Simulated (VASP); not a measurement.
# Cs (Fm-3m) in VASP: further runs

Cs is run at these levels: LDA; tasks: single point.

Everything below comes from runs of VASP 6.6.1. Logs are shortened: lines on timing, memory, paths and dates and some standing lists are left out, and cuts for length are marked.

## Step 1: The cell of the first run

It takes space group Fm-3m (No. 225, cubic). Conventional cell: a = 5.708 Å, b = 5.708 Å, c = 5.708 Å, α = 90.00°, β = 90.00°, γ = 90.00°. Within 5.3 Å of Cs (site symmetry m-3m) lie 12 Cs at 4.04 Å.

This isn't the form of Cs at room conditions, which is bcc.

## Step 2: Single point, LDA

INCAR reads:

```
PREC = Accurate ; ENCUT = 500
EDIFF = 1E-6 ; ISMEAR = 0
SIGMA = 0.1 ; LREAL = False
LASPH = True ; NELM = 120
ALGO = Normal ; ISIF = 2
LWAVE = False ; LCHARG = True
GGA = CA ; LELF = True
LVHAR = True ; NBANDS = 10
GGA_COMPAT = False
```

KPOINTS reads:

```
Automatic mesh
0
Gamma
  12 12 12
```

POSCAR reads:

```
Cs
1.0
    0.0000000000      2.8541168464      2.8541168464
    2.8541168464      0.0000000000      2.8541168464
    2.8541168464      2.8541168464      0.0000000000
Cs
1
Direct
    0.0000000000      0.0000000000      0.0000000000
```

Potentials or basis: VASP PAW LDA potentials, release 64 (Cs_sv).

On the command line:

```sh
$ cat potpaw_LDA.64/Cs_sv/POTCAR > POTCAR
$ mpirun -np 1 vasp_std > vasp.out
```

OUTCAR:

```text
PREC = Accurate
   ENCUT = 500
   EDIFF = 1E-6
   ISMEAR = 0
   LREAL = False
   LASPH = True
   NELM = 120
   ISIF = 2
   GGA = CA

 ion  position               nearest neighbor table
   1  0.000  0.000  0.000-

  LATTYP: Found a face centered cubic cell.
 ALAT       =     5.7082336928

  Lattice vectors:

 A1 = (   0.0000000000,   2.8541168464,   2.8541168464)
 A2 = (   2.8541168464,   0.0000000000,   2.8541168464)
 A3 = (   2.8541168464,   2.8541168464,   0.0000000000)

Analysis of symmetry for initial positions (statically):
=====================================================================
 Subroutine PRICEL returns:
 Original cell was already a primitive cell.

 Routine SETGRP: Setting up the symmetry group for a
 face centered cubic supercell.

 Subroutine GETGRP returns: Found 48 space group operations
 (whereof 48 operations were pure point group operations)
 out of a pool of 48 trial point group operations.

The static configuration has the point symmetry O_h .

Analysis of symmetry for dynamics (positions and initial velocities):
=====================================================================
 Subroutine PRICEL returns:
 Original cell was already a primitive cell.

 Routine SETGRP: Setting up the symmetry group for a
 face centered cubic supercell.

 Subroutine GETGRP returns: Found 48 space group operations
 (whereof 48 operations were pure point group operations)
 out of a pool of 48 trial point group operations.

The dynamic configuration has the point symmetry O_h .

 Subroutine INISYM returns: Found 48 space group operations
 (whereof 48 operations are pure point group operations),
 and found     1 'primitive' translations

----------------------------------------------------------------------------------------

                                     Primitive cell

  volume of cell :      46.4992

  direct lattice vectors                    reciprocal lattice vectors
     0.000000000  2.854116846  2.854116846    -0.175185540  0.175185540  0.175185540
     2.854116846  0.000000000  2.854116846     0.175185540 -0.175185540  0.175185540
     2.854116846  2.854116846  0.000000000     0.175185540  0.175185540 -0.175185540

  length of vectors
     4.036330753  4.036330753  4.036330753     0.303430255  0.303430255  0.303430255

  position of ions in fractional coordinates (direct lattice)
     0.000000000  0.000000000  0.000000000

  ion indices of the primitive-cell ions
   primitive index   ion index
                 1           1

----------------------------------------------------------------------------------------

 KPOINTS: Automatic mesh

Automatic generation of k-mesh.
 Grid dimensions read from file:
 generate k-points for:   12   12   12

 Generating k-lattice:

  Cartesian coordinates                     Fractional coordinates (reciprocal lattice)
    -0.014598795  0.014598795  0.014598795     0.083333333  0.000000000  0.000000000
     0.014598795 -0.014598795  0.014598795     0.000000000  0.083333333  0.000000000
     0.014598795  0.014598795 -0.014598795     0.000000000  0.000000000  0.083333333

  Length of vectors
     0.025285855  0.025285855  0.025285855

  Shift w.r.t. Gamma in fractional coordinates (k-lattice)
     0.000000000  0.000000000  0.000000000

 Subroutine IBZKPT returns following result:
 ===========================================

 Found     72 irreducible k-points:

 Following reciprocal coordinates:
            Coordinates               Weight
  0.000000  0.000000  0.000000      1.000000
  0.083333  0.000000  0.000000      8.000000
  0.166667  0.000000  0.000000      8.000000
  0.250000  0.000000  0.000000      8.000000
  0.333333  0.000000  0.000000      8.000000
  0.416667  0.000000  0.000000      8.000000
[... 16 lines left out ...]
  0.500000  0.166667  0.000000     24.000000
 -0.416667  0.166667  0.000000     24.000000
 [... further k-points ...]
   k-points           NKPTS =     72   k-points in BZ     NKDIM =     72   number of bands    NBANDS=     10
   number of dos      NEDOS =    301   number of ions     NIONS =      1
   total plane-waves  NPLWV =  27000
   dimension x,y,z NGX =    30 NGY =   30 NGZ =   30
   dimension x,y,z NGXF=    60 NGYF=   60 NGZF=   60
   ions per type =               1
   NGX,Y,Z   is equivalent  to a cutoff of  12.36, 12.36, 12.36 a.u.
   NGXF,Y,Z  is equivalent  to a cutoff of  24.71, 24.71, 24.71 a.u.
 SYSTEM =  unknown system
   PREC   = accura    normal or accurate (medium, high low for compatibility)
   ISTART =      0    job   : 0-new  1-cont  2-samecut
   ICHARG =      2    charge: 1-file 2-atom 10-const
   ISPIN  =      1    spin polarized calculation?
   LNONCOLLINEAR =      F non collinear calculations
   LSORBIT =      F    spin-orbit coupling
   LASPH  =      T    aspherical Exc in radial PAW
   ENCUT  =  500.0 eV  36.75 Ry    6.06 a.u.   7.36  7.36  7.36*2*pi/ulx,y,z
   NELM   =    120;   NELMIN=  2; NELMDL= -5     # of ELM steps
   EDIFF  = 0.1E-05   stopping-criterion for ELM
   LREAL  =      F    real-space projection
   EDIFFG = 0.1E-04   stopping-criterion for IOM
   NSW    =      0    number of steps for IOM
   IBRION =     -1    ionic relax: 0-MD 1-quasi-New 2-CG
   NFREE  =      0    steps in history (QN), initial steepest desc. (CG)
   ISIF   =      2    stress and relaxation
   ISYM   =      2    0-nonsym 1-usesym 2-fastsym
   POTIM  = 0.5000    time-step for ionic-motion
   TEBEG  =    0.0;   TEEND  =   0.0 temperature during run
   PSTRESS=    0.0 pullay stress
   NELECT =       9.0000    total number of electrons
   NUPDOWN=      -1.0000    fix difference up-down
   EMIN   =  10.00;   EMAX   =-10.00  energy-range for DOS
   EFERMI =   0.00;   METHOD = LEGACY
   ISMEAR =     0;   SIGMA  =   0.10  broadening in eV -4-tet -1-fermi 0-gaus
   EFERMI_NEDOS =   21; number of points for ismear=-14 and -15
   IALGO  =     38    algorithm
   IMIX   =      4    mixing-type and parameters
     AMIX     =   0.40;   BMIX     =  1.00
     AMIX_MAG =   1.60;   BMIX_MAG =  1.00
  volume/ion in A,a.u.               =      46.50       313.79
  Fermi-wavevector in a.u.,A,eV,Ry     =   0.946980  1.789532 12.201299  0.896770
  Thomas-Fermi vector in A             =   2.075029
   LORBIT       =      0    0 simple, 1 ext, 2 COOP (PROOUT), +10 PAW based schemes
   GGA     = CA    functional components
   LHFCALC =     F    Hartree Fock is set to
   AEXX    =    0.0000 exact exchange contribution
   IVDW    =     0    specifies the selected vdW correction
   LEPSILON=     F    determine dielectric tensor
   LRPA    =     F    only Hartree local field effects (RPA)
 non-spin polarized calculation
 Gauss-broadening in eV      SIGMA  =   0.10
  energy-cutoff  :      500.00
  volume of cell :       46.50
 maximum number of plane-waves:      1243
 NGX is ok and might be reduce to    30

 number of electron       9.0000001 magnetization

 Free energy of the ion-electron system (eV)
  ---------------------------------------------------
  ext. energy  EPLUGINS =         0.00000000
  ---------------------------------------------------
  free energy    TOTEN  =        -0.56767744 eV

  energy without entropy =       -0.55796225  energy(sigma->0) =       -0.56281985

 E-fermi :   3.7998     XC(G=0):  -8.4436

 val. band max:        3.7368270778   @ k =   0.4167   0.2500   0.0000
 cond. band min:       3.8053141520   @ k =   0.4167   0.4167   0.0000
 fundamental gap:      0.0684870742
 Fermi energy:         3.7998480570

 k-point     1 :       0.0000    0.0000    0.0000
  band No.  band energies     occupation
      1     -20.1245      2.00000
      2      -5.9902      2.00000
      3      -5.9902      2.00000
      4      -5.9902      2.00000
      5       1.7342      2.00000
      6       6.6172      0.00000
      7       6.6172      0.00000
      8       6.6172      0.00000
      9       9.1877      0.00000
     10       9.1877      0.00000

 k-point     2 :       0.0833    0.0000    0.0000
  band No.  band energies     occupation
      1     -20.1070      2.00000
      2      -6.1480      2.00000
      3      -6.0063      2.00000
      4      -6.0063      2.00000
      5       1.9597      2.00000
      6       6.3639      0.00000
      7       6.7096      0.00000
      8       6.7096      0.00000
      9       8.9771      0.00000
     10       8.9771      0.00000

 k-point     3 :       0.1667    0.0000    0.0000
  band No.  band energies     occupation
      1     -20.0589      2.00000
      2      -6.5459      2.00000
      3      -6.0497      2.00000
      4      -6.0497      2.00000
      5       2.5149      2.00000
      6       5.9463      0.00000
      7       6.8831      0.00000
      8       6.8831      0.00000
      9       8.6901      0.00000
     10       8.6901      0.00000

 k-point     4 :       0.2500    0.0000    0.0000
  band No.  band energies     occupation
      1     -19.9917      2.00000
      2      -7.0304      2.00000
      3      -6.1074      2.00000
      4      -6.1074      2.00000
      5       3.0709      2.00000
      6       5.8385      0.00000
      7       6.8445      0.00000
      8       6.8445      0.00000
      9       8.8923      0.00000
     10       8.8923      0.00000

 k-point     5 :       0.3333    0.0000    0.0000
  band No.  band energies     occupation
      1     -19.9226      2.00000
      2      -7.4667      2.00000
      3      -6.1635      2.00000
      4      -6.1635      2.00000
      5       3.2983      2.00000
      6       6.2678      0.00000
      7       6.5985      0.00000
      8       6.5985      0.00000
      9       9.6543      0.00000
     10       9.6543      0.00000

 k-point     6 :       0.4167    0.0000    0.0000
  band No.  band energies     occupation
      1     -19.8708      2.00000
      2      -7.7633      2.00000
      3      -6.2036      2.00000
      4      -6.2036      2.00000
      5       3.2903      2.00000
      6       6.3853      0.00000
      7       6.3853      0.00000
      8       6.8746      0.00000
      9      10.2394      0.00000
     10      10.6513      0.00000
[... 183 lines left out ...]
 k-point    21 :       0.3333    0.1667    0.0000
  band No.  band energies     occupation
      1     -19.9242      2.00000
      2      -7.2071      2.00000
      3      -6.3258      2.00000
      4      -6.3066      2.00000
      5       3.6967      1.85525
      6       5.1162      0.00000
      7       6.1250      0.00000
      8       7.5081      0.00000
      9       8.8398      0.00000
     10      10.3223      0.00000

 k-point    22 :       0.4167    0.1667    0.0000
  band No.  band energies     occupation
      1     -19.8665      2.00000
      2      -7.5142      2.00000
      3      -6.4371      2.00000
      4      -6.3382      2.00000
      5       3.8448      0.52494
      6       5.3166      0.00000
      7       6.1000      0.00000
      8       7.2613      0.00000
      9       9.8643      0.00000
     10      11.1172      0.00000

 k-point    23 :       0.5000    0.1667    0.0000
  band No.  band energies     occupation
      1     -19.8298      2.00000
      2      -7.6924      2.00000
      3      -6.5402      2.00000
      4      -6.3323      2.00000
      5       3.8967      0.17095
      6       5.2319      0.00000
      7       6.6838      0.00000
      8       7.0264      0.00000
      9      10.5844      0.00000
     10      11.3399      0.00000

 k-point    24 :      -0.4167    0.1667    0.0000
  band No.  band energies     occupation
      1     -19.8249      2.00000
      2      -7.7091      2.00000
      3      -6.6053      2.00000
      4      -6.2904      2.00000
      5       3.9835      0.00938
      6       5.2349      0.00000
      7       6.8738      0.00000
      8       6.9071      0.00000
      9      10.4251      0.00000
     10      11.1009      0.00000

 [... further k-points ...]

------------------------ aborting loop because EDIFF is reached ----------------------------------------

  FORCE on cell =-STRESS in cart. coord.  units (eV):
  Direction    XX          YY          ZZ          XY          YZ          ZX
  --------------------------------------------------------------------------------------
  -------------------------------------------------------------------------------------
  Total        1.1728895      1.1728895      1.1728895      0.0000000     -0.0000000      0.0000000
  in kB       40.4131252     40.4131252     40.4131252      0.0000000     -0.0000000      0.0000000
  external PRESSURE =      40.4131252 kB  Pullay stress =       0.0000000 kB

 VOLUME and BASIS-vectors are now :
 -----------------------------------------------------------------------------
  energy-cutoff  :      500.00
  volume of cell :       46.50
      direct lattice vectors                 reciprocal lattice vectors
     0.000000000  2.854116846  2.854116846    -0.175185540  0.175185540  0.175185540
     2.854116846  0.000000000  2.854116846     0.175185540 -0.175185540  0.175185540
     2.854116846  2.854116846  0.000000000     0.175185540  0.175185540 -0.175185540

 POSITION                                       TOTAL-FORCE (eV/Angst)
 -----------------------------------------------------------------------------------
      0.00000      0.00000      0.00000        -0.000000      0.000000      0.000000
 -----------------------------------------------------------------------------------
    total drift:                               -0.000000     -0.000000     -0.000000

  FREE ENERGIE OF THE ION-ELECTRON SYSTEM (eV)
  ---------------------------------------------------
  free  energy   TOTEN  =        -0.5676774426 eV

  energy  without entropy=       -0.5579622525  energy(sigma->0) =       -0.56281985
```

It took 12 s on 1 thread of Intel Xeon 8481C, shared host; peak memory 0.16 GiB.

What came out:

| Quantity | Value |
| --- | --- |
| Free energy | -0.5677 eV |
| Pressure | 4.0 GPa |
| Band gap on the k mesh | zero (an odd number of electrons rules out a gap without spin polarisation) |

Caveat: the cell stands under pressure; spin-orbit coupling is left out, which moves the levels of the heavy elements.

(Part 1 of 2 ends here.)

The gap in the log of VASP goes by the Fermi energy; the results here count the filled bands.